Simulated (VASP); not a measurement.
# Si in VASP: further runs, part 2 of 2

VASP 6.6.1.

## (3) Electric field gradients, PBE

File INCAR:

```
SYSTEM = Si
  ALGO = Normal
  DIPOL = 0.5 0.5 0.500
  EDIFF = 1E-8
  ENCUT = 400
  GGA = PE
  GGA_COMPAT = .FALSE.
  IDIPOL = 3
  ISIF = 2
  ISMEAR = -1
  LASPH = .TRUE.
  LCHARG = .FALSE.
  LDIPOL = .TRUE.
  LEFG = .TRUE.
  LREAL = .FALSE.
  LWAVE = .FALSE.
  NBANDS = 8
  NELM = 120
  NELMDL = -8
  PREC = Accurate
  SIGMA = 0.05
```

File KPOINTS:

```
k-points
0
G
  17 17 1
  0 0 0
```

File POSCAR:

```
Si
1.0
    2.4066861175      0.0000000000      0.0000000000
    0.0000000000      2.4066861175      0.0000000000
    0.0000000000      0.0000000000     16.0000000000
Si
1
Direct
    0.0000000000      0.0000000000      0.5000000000
```

Potentials or basis: VASP PAW PBE potentials, release 64 (Si).

Launch:

```
$ cat potpaw_PBE.64/Si/POTCAR > POTCAR
$ mpirun -np 1 vasp_std > vasp.out
```

OUTCAR:

```text
SYSTEM = Si
   EDIFF = 1E-8
   ENCUT = 400
   GGA = PE
   ISIF = 2
   ISMEAR = -1
   LASPH = .TRUE.
   LREAL = .FALSE.
   NELM = 120
   NELMDL = -8
   PREC = Accurate

 ion  position               nearest neighbor table
   1  0.000  0.000  0.500-

  LATTYP: Found a simple tetragonal cell.
 ALAT       =     2.4066861175
 C/A-ratio  =     6.6481457152

  Lattice vectors:

 A1 = (   2.4066861175,   0.0000000000,   0.0000000000)
 A2 = (   0.0000000000,   2.4066861175,   0.0000000000)
 A3 = (   0.0000000000,   0.0000000000,  16.0000000000)

Analysis of symmetry for initial positions (statically):
=====================================================================
 Subroutine PRICEL returns:
 Original cell was already a primitive cell.

 Routine SETGRP: Setting up the symmetry group for a
 simple tetragonal supercell.

 Subroutine GETGRP returns: Found 16 space group operations
 (whereof 16 operations were pure point group operations)
 out of a pool of 16 trial point group operations.

The static configuration has the point symmetry D_4h.

Analysis of symmetry for dynamics (positions and initial velocities):
=====================================================================
 Subroutine PRICEL returns:
 Original cell was already a primitive cell.

 Routine SETGRP: Setting up the symmetry group for a
 simple tetragonal supercell.

 Subroutine GETGRP returns: Found 16 space group operations
 (whereof 16 operations were pure point group operations)
 out of a pool of 16 trial point group operations.

The dynamic configuration has the point symmetry D_4h.

 Subroutine INISYM returns: Found 16 space group operations
 (whereof 16 operations are pure point group operations),
 and found     1 'primitive' translations

----------------------------------------------------------------------------------------

                                     Primitive cell

  volume of cell :      92.6742

  direct lattice vectors                    reciprocal lattice vectors
     2.406686118  0.000000000  0.000000000     0.415509107  0.000000000  0.000000000
     0.000000000  2.406686118  0.000000000     0.000000000  0.415509107  0.000000000
     0.000000000  0.000000000 16.000000000     0.000000000  0.000000000  0.062500000

  length of vectors
     2.406686118  2.406686118 16.000000000     0.415509107  0.415509107  0.062500000

  position of ions in fractional coordinates (direct lattice)
     0.000000000  0.000000000  0.500000000

  ion indices of the primitive-cell ions
   primitive index   ion index
                 1           1

----------------------------------------------------------------------------------------

 KPOINTS: k-points

Automatic generation of k-mesh.
 Grid dimensions read from file:
 generate k-points for:   17   17    1
[... 75 lines left out ...]
   NELECT =       4.0000    total number of electrons
   NUPDOWN=      -1.0000    fix difference up-down
   EMIN   =  10.00;   EMAX   =-10.00  energy-range for DOS
   EFERMI =   0.00;   METHOD = LEGACY
   ISMEAR =    -1;   SIGMA  =   0.05  broadening in eV -4-tet -1-fermi 0-gaus
   EFERMI_NEDOS =   21; number of points for ismear=-14 and -15
   IALGO  =     38    algorithm
   IMIX   =      4    mixing-type and parameters
     AMIX     =   0.40;   BMIX     =  1.00
     AMIX_MAG =   1.60;   BMIX_MAG =  1.00
  volume/ion in A,a.u.               =      92.67       625.40
  Fermi-wavevector in a.u.,A,eV,Ry     =   0.574260  1.085194  4.486854  0.329774
  Thomas-Fermi vector in A             =   1.615876
   LORBIT       =      0    0 simple, 1 ext, 2 COOP (PROOUT), +10 PAW based schemes
   GGA     = PE    functional components
   LHFCALC =     F    Hartree Fock is set to
   AEXX    =    0.0000 exact exchange contribution
   IVDW    =     0    specifies the selected vdW correction
   LEPSILON=     F    determine dielectric tensor
   LRPA    =     F    only Hartree local field effects (RPA)
 non-spin polarized calculation
  energy-cutoff  :      400.00
  volume of cell :       92.67
 maximum number of plane-waves:      1724
 NGX is ok and might be reduce to    16
   NGX =  7   NGY =  7   NGZ = 53

 dipolmoment           0.000000      0.000000     -0.000000 electrons x Angstroem

 number of electron       3.9999999 magnetization

 dipolmoment           0.000000      0.000000      0.000000 electrons x Angstroem

 Free energy of the ion-electron system (eV)
  ---------------------------------------------------
  ext. energy  EPLUGINS =         0.00000000
  ---------------------------------------------------
  free energy    TOTEN  =        -4.52073581 eV

  energy without entropy =       -4.51520362  energy(sigma->0) =       -4.51796971

 E-fermi :  -2.4463     XC(G=0):  -2.8023

 val. band max:       -2.4557745335   @ k =   0.3529   0.3529   0.0000
 cond. band min:      -2.4303864810   @ k =   0.3529   0.1176   0.0000
 fundamental gap:      0.0253880526
 Fermi energy:        -2.4463183292

 k-point     1 :       0.0000    0.0000    0.0000
  band No.  band energies     occupation
      1     -14.0212      2.00000
      2      -5.6399      2.00000
      3       0.6503      0.00000
      4       2.1370      0.00000
      5       2.5175      0.00000
      6       4.5099      0.00000
      7       4.5101      0.00000
      8       6.8998      0.00000
[... 243 lines left out ...]
 k-point    24 :       0.4706    0.1176    0.0000
  band No.  band energies     occupation
      1      -8.3746      2.00000
      2      -6.8421      2.00000
      3      -0.6721      0.00000
      4       2.5101      0.00000
      5       6.3479      0.00000
      6       7.8554      0.00000
      7       8.2125      0.00000
      8       8.6500      0.00000

 [... further k-points ...]

------------------------ aborting loop because EDIFF is reached ----------------------------------------

 vacuum level on the upper side and lower side of the slab       (xc-potential included)        -0.053        -0.053

  FORCE on cell =-STRESS in cart. coord.  units (eV):
  Direction    XX          YY          ZZ          XY          YZ          ZX
  --------------------------------------------------------------------------------------
  -------------------------------------------------------------------------------------
  Total       -0.0545988     -0.0545988     -0.0023545      0.0000000      0.0000000     -0.0000000
  in kB       -0.9439185     -0.9439185     -0.0407061      0.0000000      0.0000000     -0.0000000
  external PRESSURE =      -0.6428477 kB  Pullay stress =       0.0000000 kB

 VOLUME and BASIS-vectors are now :
 -----------------------------------------------------------------------------
  energy-cutoff  :      400.00
  volume of cell :       92.67
      direct lattice vectors                 reciprocal lattice vectors
     2.406686118  0.000000000  0.000000000     0.415509107  0.000000000  0.000000000
     0.000000000  2.406686118  0.000000000     0.000000000  0.415509107  0.000000000
     0.000000000  0.000000000 16.000000000     0.000000000  0.000000000  0.062500000

 POSITION                                       TOTAL-FORCE (eV/Angst)
 -----------------------------------------------------------------------------------
      0.00000      0.00000      8.00000         0.000000      0.000000      0.000000
 -----------------------------------------------------------------------------------
    total drift:                               -0.000000     -0.000000      0.000000

  FREE ENERGIE OF THE ION-ELECTRON SYSTEM (eV)
  ---------------------------------------------------
  free  energy   TOTEN  =        -4.5207358061 eV

  energy  without entropy=       -4.5152036220  energy(sigma->0) =       -4.51796971

 Electric field gradients (V/A^2)
---------------------------------------------------------------------
 ion       V_xx      V_yy      V_zz      V_xy      V_xz      V_yz
---------------------------------------------------------------------
   1     -25.079   -25.079    50.157    -0.000     0.000    -0.000
---------------------------------------------------------------------

 Electric field gradients after diagonalization (V/A^2)
 (convention: |V_zz| > |V_xx| > |V_yy|)
----------------------------------------------------------------------
 ion       V_xx      V_yy      V_zz     asymmetry (V_yy - V_xx)/ V_zz
----------------------------------------------------------------------
   1     -25.079   -25.079    50.157       0.000
----------------------------------------------------------------------

           NMR quadrupolar parameters

 Cq : quadrupolar parameter    Cq=e*Q*V_zz/h
 eta: asymmetry parameters     (V_yy - V_xx)/ V_zz
 Q  : nuclear electric quadrupole moment in mb (millibarn)
----------------------------------------------------------------------
 ion       Cq(MHz)       eta       Q (mb)
----------------------------------------------------------------------
   1       0.121       0.000       1.000
----------------------------------------------------------------------

 vacuum level on the upper side and lower side of the slab         2.244         2.244
```

Wall time 23 s (1 thread of Intel Xeon 8481C, shared host); peak memory 0.17 GiB.

What came out:

```
Free energy                             : -4.5207 eV
Band gap on the k mesh                  : zero (bands 2 and 3 overlap by 1.15 eV)
Largest electric field gradient by atom : Si +50.2 V/Å²
```

Levels at points of the mesh, in eV from the Fermi level:
| k point | band 1 | band 2 | band 3 | band 4 | band 5 |
| --- | --- | --- | --- | --- | --- |
| (0.00, 0.00, 0.00) | -11.57 | -3.19 | 3.10 | 4.58 | 4.96 |

Electric field gradients, principal values (V/Å²):
```csv
atom,least,middle,greatest (by size)
1 Si,-25.079,-25.079,50.157
```

Caveat: without QUAD_EFG the Cq values of the log hold for a quadrupole moment of 1 mb, not for the nuclei.

The gap in the log of VASP goes by the Fermi energy; the results here count the filled bands.